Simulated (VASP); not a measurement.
# BeZn2Se3 (I-4m2) in VASP: a series of runs

The runs below take BeZn2Se3 through relaxation of shape and atoms at fixed volume, relaxation of cell and atoms, with PBE.

Everything below comes from runs of VASP 6.6.1. Logs are shortened: lines on timing, memory, paths and dates and some standing lists are left out, and cuts for length are marked.

### 1 The cell of the first run

Symmetry: I-4m2, No. 119, tetragonal system. The conventional cell has a = 3.825 Å, b = 3.825 Å, c = 16.474 Å, α = 90.00°, β = 90.00°, γ = 90.00°. Be (site symmetry -4m2) has 4 Se at 2.25 Å within 3.0 Å. Within 3.2 Å of Zn (site symmetry 2mm) lie 4 Se at 2.41 to 2.42 Å. Within 3.0 Å of Se (site symmetry 2mm) lie 2 Be at 2.25 Å and 2 Zn at 2.42 Å. Within 3.2 Å of Se (site symmetry -4m2) lie 4 Zn at 2.41 Å.

### 2 Relaxation of shape and atoms at fixed volume, PBE (20.08 Å³/atom)

File INCAR:

```
SYSTEM = BeZn2Se3
  PREC = Accurate
  ENCUT = 600
  EDIFF = 1E-6
  ISMEAR = 0
  SIGMA = 0.02
  LREAL = .False.
  LASPH = .True.
  NELM = 80
  ALGO = Normal
  ISIF = 4
  LWAVE = .False.
  LCHARG = .False.
  GGA = PE
  IBRION = 2
  NSW = 50
  EDIFFG = -0.01
```

File KPOINTS:

```
regular mesh
0
Gamma
  10 10 10
  0 0 0
```

File POSCAR:

```
BeZn2Se3
1.0
   -1.9123295413      1.9123295413      8.2369504218
    1.9123295413     -1.9123295413      8.2369504218
    1.9123295413      1.9123295413     -8.2369504218
Be Zn Se
1 2 3
Direct
    0.0000000000      0.0000000000      0.0000000000
    0.6612493094      0.6612493094      0.0000000000
    0.3387506906      0.3387506906      0.0000000000
    0.4283112728      0.9283112728      0.5000000000
    0.0716887272      0.5716887272      0.5000000000
    0.7500000000      0.2500000000      0.5000000000
```

Potentials or basis: VASP PAW PBE potentials, release 64 (Be, Zn, Se).

On the command line:

```bash
$ cat potpaw_PBE.64/Be/POTCAR potpaw_PBE.64/Zn/POTCAR potpaw_PBE.64/Se/POTCAR > POTCAR
$ mpirun -np 1 vasp_std > vasp.out
```

OUTCAR:

```text
SYSTEM = BeZn2Se3
   PREC = Accurate
   ENCUT = 600
   EDIFF = 1E-6
   ISMEAR = 0
   LREAL = .False.
   LASPH = .True.
   NELM = 80
   ISIF = 4
   GGA = PE
   IBRION = 2
   NSW = 50
   EDIFFG = -0.01

 ion  position               nearest neighbor table
   1  0.000  0.000  0.000-   5 2.25   4 2.25   5 2.25   4 2.25
   2  0.661  0.661  0.000-   6 2.41   6 2.41   5 2.42   5 2.42
   3  0.339  0.339  0.000-   6 2.41   6 2.41   4 2.42   4 2.42
   4  0.428  0.928  0.500-   1 2.25   1 2.25   3 2.42   3 2.42
   5  0.072  0.572  0.500-   1 2.25   1 2.25   2 2.42   2 2.42
   6  0.750  0.250  0.500-   2 2.41   3 2.41   3 2.41   2 2.41

  LATTYP: Found a body centered tetragonal cell.
 ALAT       =     3.8246590826
 C/A-ratio  =     4.3072860843

  Lattice vectors:

 A1 = (  -1.9123295413,   1.9123295413,   8.2369504218)
 A2 = (   1.9123295413,  -1.9123295413,   8.2369504218)
 A3 = (   1.9123295413,   1.9123295413,  -8.2369504218)

Analysis of symmetry for initial positions (statically):
=====================================================================
 Subroutine PRICEL returns:
 Original cell was already a primitive cell.

 Routine SETGRP: Setting up the symmetry group for a
 body centered tetragonal supercell.

 Subroutine GETGRP returns: Found  8 space group operations
 (whereof  8 operations were pure point group operations)
 out of a pool of 16 trial point group operations.

The static configuration has the point symmetry D_2d.

Analysis of symmetry for dynamics (positions and initial velocities):
=====================================================================
 Subroutine PRICEL returns:
 Original cell was already a primitive cell.

 Routine SETGRP: Setting up the symmetry group for a
 body centered tetragonal supercell.

 Subroutine GETGRP returns: Found  8 space group operations
 (whereof  8 operations were pure point group operations)
 out of a pool of 16 trial point group operations.

The dynamic configuration has the point symmetry D_2d.

 Subroutine INISYM returns: Found  8 space group operations
 (whereof  8 operations are pure point group operations),
 and found     1 'primitive' translations

----------------------------------------------------------------------------------------

                                     Primitive cell

  volume of cell :     120.4903

  direct lattice vectors                    reciprocal lattice vectors
    -1.912329541  1.912329541  8.236950422     0.000000000  0.261461212  0.060702077
     1.912329541 -1.912329541  8.236950422     0.261461212  0.000000000  0.060702077
     1.912329541  1.912329541 -8.236950422     0.261461212  0.261461212  0.000000000

  length of vectors
     8.669565202  8.669565202  8.669565202     0.268415178  0.268415178  0.369761992

  position of ions in fractional coordinates (direct lattice)
     0.000000000  0.000000000  0.000000000
     0.661249309  0.661249309  0.000000000
     0.338750691  0.338750691  0.000000000
     0.428311273  0.928311273  0.500000000
     0.071688727  0.571688727  0.500000000
     0.750000000  0.250000000  0.500000000

  ion indices of the primitive-cell ions
   primitive index   ion index
                 1           1
                 2           2
                 3           3
                 4           4
                 5           5
                 6           6

----------------------------------------------------------------------------------------

 KPOINTS: regular mesh

Automatic generation of k-mesh.
 Grid dimensions read from file:
 generate k-points for:   10   10   10

 Generating k-lattice:

  Cartesian coordinates                     Fractional coordinates (reciprocal lattice)
     0.000000000  0.026146121  0.006070208     0.100000000  0.000000000  0.000000000
     0.026146121  0.000000000  0.006070208     0.000000000  0.100000000  0.000000000
     0.026146121  0.026146121  0.000000000     0.000000000  0.000000000  0.100000000

  Length of vectors
     0.026841518  0.026841518  0.036976199

  Shift w.r.t. Gamma in fractional coordinates (k-lattice)
     0.000000000  0.000000000  0.000000000

 Subroutine IBZKPT returns following result:
 ===========================================

 Found    102 irreducible k-points:

 Following reciprocal coordinates:
            Coordinates               Weight
  0.000000  0.000000  0.000000      1.000000
  0.100000 -0.000000  0.000000      8.000000
  0.200000 -0.000000  0.000000      8.000000
  0.300000 -0.000000  0.000000      8.000000
  0.400000 -0.000000  0.000000      8.000000
  0.500000  0.000000  0.000000      4.000000
[... 16 lines left out ...]
  0.300000  0.300000  0.000000      8.000000
  0.400000  0.300000  0.000000     16.000000
 [... further k-points ...]
   k-points           NKPTS =    102   k-points in BZ     NKDIM =    102   number of bands    NBANDS=     26
   number of dos      NEDOS =    301   number of ions     NIONS =      6
   total plane-waves  NPLWV = 343000
   dimension x,y,z NGX =    70 NGY =   70 NGZ =   70
   dimension x,y,z NGXF=   140 NGYF=  140 NGZF=  140
   ions per type =               1   2   3
   NGX,Y,Z   is equivalent  to a cutoff of  13.42, 13.42, 13.42 a.u.
   NGXF,Y,Z  is equivalent  to a cutoff of  26.85, 26.85, 26.85 a.u.
 SYSTEM =  BeZn2Se3
   PREC   = accura    normal or accurate (medium, high low for compatibility)
   ISTART =      0    job   : 0-new  1-cont  2-samecut
   ICHARG =      2    charge: 1-file 2-atom 10-const
   ISPIN  =      1    spin polarized calculation?
   LNONCOLLINEAR =      F non collinear calculations
   LSORBIT =      F    spin-orbit coupling
   LASPH  =      T    aspherical Exc in radial PAW
   ENCUT  =  600.0 eV  44.10 Ry    6.64 a.u.  17.32 17.32 17.32*2*pi/ulx,y,z
   NELM   =     80;   NELMIN=  2; NELMDL= -5     # of ELM steps
   EDIFF  = 0.1E-05   stopping-criterion for ELM
   LREAL  =      F    real-space projection
   EDIFFG = -.1E-01   stopping-criterion for IOM
   NSW    =     50    number of steps for IOM
   IBRION =      2    ionic relax: 0-MD 1-quasi-New 2-CG
   NFREE  =      1    steps in history (QN), initial steepest desc. (CG)
   ISIF   =      4    stress and relaxation
   ISYM   =      2    0-nonsym 1-usesym 2-fastsym
   POTIM  = 0.5000    time-step for ionic-motion
   TEBEG  =    0.0;   TEEND  =   0.0 temperature during run
   PSTRESS=    0.0 pullay stress
   NELECT =      44.0000    total number of electrons
   NUPDOWN=      -1.0000    fix difference up-down
   EMIN   =  10.00;   EMAX   =-10.00  energy-range for DOS
   EFERMI =   0.00;   METHOD = LEGACY
   ISMEAR =     0;   SIGMA  =   0.02  broadening in eV -4-tet -1-fermi 0-gaus
   EFERMI_NEDOS =   21; number of points for ismear=-14 and -15
   IALGO  =     38    algorithm
   IMIX   =      4    mixing-type and parameters
     AMIX     =   0.40;   BMIX     =  1.00
     AMIX_MAG =   1.60;   BMIX_MAG =  1.00
  volume/ion in A,a.u.               =      20.08       135.52
  Fermi-wavevector in a.u.,A,eV,Ry     =   1.170151  2.211264 18.629810  1.369252
  Thomas-Fermi vector in A             =   2.306613
   LORBIT       =      0    0 simple, 1 ext, 2 COOP (PROOUT), +10 PAW based schemes
   GGA     = PE    functional components
   LHFCALC =     F    Hartree Fock is set to
   AEXX    =    0.0000 exact exchange contribution
   IVDW    =     0    specifies the selected vdW correction
   LEPSILON=     F    determine dielectric tensor
   LRPA    =     F    only Hartree local field effects (RPA)
 conjugate gradient relaxation of ions
 non-spin polarized calculation
 Gauss-broadening in eV      SIGMA  =   0.02
  energy-cutoff  :      600.00
  volume of cell :      120.49
 maximum number of plane-waves:      4065
 NGX is ok and might be reduce to    70

--------------------------------------- Ionic step        1  -------------------------------------------

 number of electron      44.0000007 magnetization

 Free energy of the ion-electron system (eV)
  ---------------------------------------------------
  ext. energy  EPLUGINS =         0.00000000
  ---------------------------------------------------
  free energy    TOTEN  =       -20.64392125 eV

  energy without entropy =      -20.64392125  energy(sigma->0) =      -20.64392125

------------------------ aborting loop because EDIFF is reached ----------------------------------------

  FORCE on cell =-STRESS in cart. coord.  units (eV):
  Direction    XX          YY          ZZ          XY          YZ          ZX
  --------------------------------------------------------------------------------------
  -------------------------------------------------------------------------------------
  Total        3.4890320      3.4890320      3.5756749      0.0000000      0.0000000      0.0000000
  in kB       46.3941929     46.3941929     47.5462974      0.0000000      0.0000000      0.0000000
  external PRESSURE =      46.7782277 kB  Pullay stress =       0.0000000 kB

 VOLUME and BASIS-vectors are now :
 -----------------------------------------------------------------------------
  energy-cutoff  :      600.00
  volume of cell :      120.49
      direct lattice vectors                 reciprocal lattice vectors
    -1.912329541  1.912329541  8.236950422     0.000000000  0.261461212  0.060702077
     1.912329541 -1.912329541  8.236950422     0.261461212  0.000000000  0.060702077
     1.912329541  1.912329541 -8.236950422     0.261461212  0.261461212  0.000000000
[... 81 lines left out ...]
 POSITION                                       TOTAL-FORCE (eV/Angst)
 -----------------------------------------------------------------------------------
     -0.00000      0.00000      0.00000        -0.000000      0.000000     -0.000000
      0.00000      0.00000     10.90239         0.000000     -0.000000     -0.019312
      0.00000      0.00000      5.58534         0.000000     -0.000000      0.019312
      1.91153      0.00000      7.06582        -0.000000      0.000000     -0.003816
      1.91153     -0.00000      1.17804        -0.000000      0.000000      0.003816
      0.00000      1.91153      4.12193        -0.000000      0.000000     -0.000000
 -----------------------------------------------------------------------------------
    total drift:                               -0.000000      0.000000      0.000000

  FREE ENERGIE OF THE ION-ELECTRON SYSTEM (eV)
  ---------------------------------------------------
  free  energy   TOTEN  =       -20.6441382307 eV

  energy  without entropy=      -20.6441382307  energy(sigma->0) =      -20.64413823

--------------------------------------- Ionic step        4  -------------------------------------------

 number of electron      44.0000007 magnetization

 Free energy of the ion-electron system (eV)
  ---------------------------------------------------
  ext. energy  EPLUGINS =         0.00000000
  ---------------------------------------------------
  free energy    TOTEN  =       -20.64417586 eV

  energy without entropy =      -20.64417586  energy(sigma->0) =      -20.64417586

 E-fermi :   2.6211     XC(G=0):  -9.5344

 val. band max:        2.5351037978   @ k =   0.0000   0.0000   0.0000
 cond. band min:       4.6410841882   @ k =   0.0000   0.0000   0.0000
 fundamental gap:      2.1059803904
 Fermi energy:         2.6210606354

 k-point     1 :       0.0000    0.0000    0.0000
  band No.  band energies     occupation
      1     -11.2304      2.00000
      2     -10.3779      2.00000
      3     -10.0817      2.00000
      4      -4.2640      2.00000
      5      -4.1366      2.00000
      6      -4.1366      2.00000
[... 18 lines left out ...]
     25       6.1173      0.00000
     26       6.6853      0.00000
[... 644 lines left out ...]
      4      -4.1324      2.00000
      5      -4.1106      2.00000
      6      -4.0201      2.00000
[... 18 lines left out ...]
     25       7.1821      0.00000
     26       7.3438      0.00000

 [... further k-points ...]
[... 5 lines left out ...]
  --------------------------------------------------------------------------------------
  -------------------------------------------------------------------------------------
  Total        3.4919261      3.4919261      3.5108613      0.0000000      0.0000000     -0.0000000
  in kB       46.4326763     46.4326763     46.6844598      0.0000000      0.0000000     -0.0000000
  external PRESSURE =      46.5166041 kB  Pullay stress =       0.0000000 kB

 VOLUME and BASIS-vectors are now :
 -----------------------------------------------------------------------------
  energy-cutoff  :      600.00
  volume of cell :      120.49
      direct lattice vectors                 reciprocal lattice vectors
    -1.911225251  1.911225251  8.246471656     0.000000000  0.261612282  0.060631992
     1.911225251 -1.911225251  8.246471656     0.261612282  0.000000000  0.060631992
     1.911225251  1.911225251 -8.246471656     0.261612282  0.261612282  0.000000000

 POSITION                                       TOTAL-FORCE (eV/Angst)
 -----------------------------------------------------------------------------------
      1.91123      1.91123     -8.24647        -0.000000      0.000000     -0.000000
      0.00000      0.00000     10.90474         0.000000     -0.000000     -0.008041
      1.91123      1.91123     -2.65827         0.000000     -0.000000      0.008041
      1.91123      0.00000      7.06829        -0.000000      0.000000     -0.001086
      1.91123     -0.00000      1.17818        -0.000000      0.000000      0.001086
      0.00000      1.91123      4.12324        -0.000000      0.000000     -0.000000
 -----------------------------------------------------------------------------------
    total drift:                               -0.000000      0.000000     -0.000000

  FREE ENERGIE OF THE ION-ELECTRON SYSTEM (eV)
  ---------------------------------------------------
  free  energy   TOTEN  =       -20.6441758570 eV

  energy  without entropy=      -20.6441758570  energy(sigma->0) =      -20.64417586

 reached required accuracy - stopping structural energy minimisation
```

Wall time 37 min (1 thread of Oxide Virtual Turin-like, shared host); peak memory 0.99 GiB.

Results:

```
Free energy                  : -20.6442 eV
Energy gained by relaxing    : 0.0 meV/atom
Ionic steps                  : 4
Pressure after relaxing      : 4.7 GPa
Largest force after relaxing : 0.008 eV/Å
Band gap on the k mesh       : 2.11 eV
```

Forces on the atoms (eV/Å):
```
Be   0.000  0.000  0.000
Zn   0.000  0.000 -0.008
Zn   0.000  0.000  0.008
Se   0.000  0.000 -0.001
Se   0.000  0.000  0.001
Se   0.000  0.000  0.000
```

Step by step:
| step | energy change (eV) | largest force (eV/Å) | pressure (GPa) | volume (Å³) |
| --- | --- | --- | --- | --- |
| 1 | 0.0000 | 0.0452 | 4.68 | 120.49 |
| 2 | -0.0002 | 0.0178 | 4.65 | 120.49 |
| 3 | -0.0002 | 0.0193 | 4.65 | 120.49 |
| 4 | -0.0003 | 0.0080 | 4.65 | 120.49 |

Final structure:
```cif
data_structure
_symmetry_space_group_name_H-M 'P 1'
_symmetry_Int_Tables_number 1
_cell_length_a 8.6781
_cell_length_b 8.6781
_cell_length_c 8.6781
_cell_angle_alpha 154.554
_cell_angle_beta 154.554
_cell_angle_gamma 36.294
_cell_volume 120.49
loop_
_atom_site_label
_atom_site_type_symbol
_atom_site_fract_x
_atom_site_fract_y
_atom_site_fract_z
_atom_site_occupancy
Be1 Be 0.00000 0.00000 0.00000 1
Zn1 Zn 0.66118 0.66118 0.00000 1
Zn2 Zn 0.33882 0.33882 0.00000 1
Se1 Se 0.42856 0.92856 0.50000 1
Se2 Se 0.07144 0.57144 0.50000 1
Se3 Se 0.75000 0.25000 0.50000 1
```

Levels at points of the mesh, in eV from the valence-band top:
| k point | band 20 | band 21 | band 22 | band 23 | band 24 | band 25 |
| --- | --- | --- | --- | --- | --- | --- |
| (0.00, 0.00, 0.00) | -0.29 | 0.00 | 0.00 | 2.11 | 2.84 | 3.58 |
| (0.50, 0.00, 0.00) | -1.10 | -0.82 | -0.68 | 2.90 | 4.01 | 4.22 |
| (0.50, 0.50, 0.00) | -2.96 | -2.49 | -2.48 | 2.69 | 3.30 | 4.35 |
| (0.50, 0.50, 0.50) | -0.99 | -0.59 | -0.59 | 2.56 | 3.63 | 3.82 |

### 3 Relaxation of cell and atoms, PBE

This run uses another cell than the first one, of 21.35 Å³/atom.

File INCAR:

```
SYSTEM = BeZn2Se3
ALGO     = Normal         ! electronic algorithm
EDIFF    = 1E-6           ! SCF threshold, eV
EDIFFG   = -0.01          ! ionic threshold
ENCUT    = 600            ! plane-wave cutoff, eV
GGA      = PE             ! functional
IBRION   = 2              ! ionic algorithm
ISIF     = 3              ! what is computed and relaxed
ISMEAR   = 0              ! smearing method
LASPH    = .True.         ! aspherical terms in the spheres
LCHARG   = .False.        ! write CHGCAR
LREAL    = .False.        ! projectors in reciprocal space
LWAVE    = .False.        ! write WAVECAR
NELM     = 100            ! most SCF steps
NSW      = 100            ! ionic steps
PREC     = Accurate       ! precision mode
SIGMA    = 0.02           ! smearing width, eV
```

File KPOINTS:

```
k-points
0
Gamma
  10 10 10
  0 0 0
```

File POSCAR:

```
BeZn2Se3
1.0
   -1.9525915839      1.9525915839      8.4013816244
    1.9525915839     -1.9525915839      8.4013816244
    1.9525915839      1.9525915839     -8.4013816244
Be Zn Se
1 2 3
Direct
    0.0000000000      0.0000000000      0.0000000000
    0.6613898402      0.6613898402      0.0000000000
    0.3386101598      0.3386101598      0.0000000000
    0.4280550088      0.9280550088      0.5000000000
    0.0719449912      0.5719449912      0.5000000000
    0.7500000000      0.2500000000      0.5000000000
```

Potentials or basis: VASP PAW PBE potentials, release 64 (Be, Zn, Se).

On the command line:

```bash
$ cat potpaw_PBE.64/Be/POTCAR potpaw_PBE.64/Zn/POTCAR potpaw_PBE.64/Se/POTCAR > POTCAR
$ mpirun -np 1 vasp_std > vasp.out
```

It took 61 min on 1 thread of Oxide Virtual Turin-like, shared host; peak memory 1.1 GiB.

It converged, with:

* Free energy: -20.7559 eV
* Relaxed volume: 21.44 Å³/atom
* Relaxed cell: a = 8.856 Å, b = 8.856 Å, c = 8.856 Å, α = 154.49°, β = 154.49°, γ = 36.38°
* Space group after relaxing (to 0.1 Å): I-4m2 (No. 119)
* Energy gained by relaxing: 0.1 meV/atom
* Ionic steps: 2
* Pressure after relaxing: 0.0 GPa
* Largest force after relaxing: 0.006 eV/Å
* Band gap on the k mesh: 1.82 eV

Forces in eV/Å, atoms in the order of the input:
```
Be   0.000  0.000  0.000
Zn   0.000  0.000 -0.005
Zn   0.000  0.000  0.005
Se   0.000  0.000  0.006
Se   0.000  0.000 -0.006
Se   0.000  0.000  0.000
```

The path:
```tsv
step	energy change (eV)	largest force (eV/Å)	pressure (GPa)	volume (Å³)
1	0.0000	0.0178	0.20	128.12
2	-0.0003	0.0058	-0.02	128.62
```

Final structure:
```
Be Zn Se
1.0
    -1.95496    1.95496    8.41365
     1.95496   -1.95496    8.41365
     1.95496    1.95496   -8.41365
Be Zn Se
1 2 3
Direct
  0.00000 0.00000 0.00000
  0.66138 0.66138 0.00000
  0.33862 0.33862 0.00000
  0.42811 0.92811 0.50000
  0.07189 0.57189 0.50000
  0.75000 0.25000 0.50000
```

Levels at points of the mesh, in eV from the valence-band top:
| k point | band 19 | band 20 | band 21 | band 22 | band 23 | band 24 | band 25 | band 26 |
| --- | --- | --- | --- | --- | --- | --- | --- | --- |
| (0.00, 0.00, 0.00) | -1.48 | -0.24 | 0.00 | 0.00 | 1.82 | 2.95 | 3.67 | 4.12 |
| (0.50, 0.00, 0.00) | -1.68 | -0.98 | -0.73 | -0.61 | 2.77 | 3.90 | 4.02 | 5.70 |
| (0.50, 0.50, 0.00) | -2.69 | -2.66 | -2.24 | -2.24 | 2.85 | 3.33 | 4.41 | 4.42 |
| (0.50, 0.50, 0.50) | -0.89 | -0.89 | -0.53 | -0.53 | 2.67 | 3.58 | 3.63 | 4.04 |

A k mesh can miss the band edges.
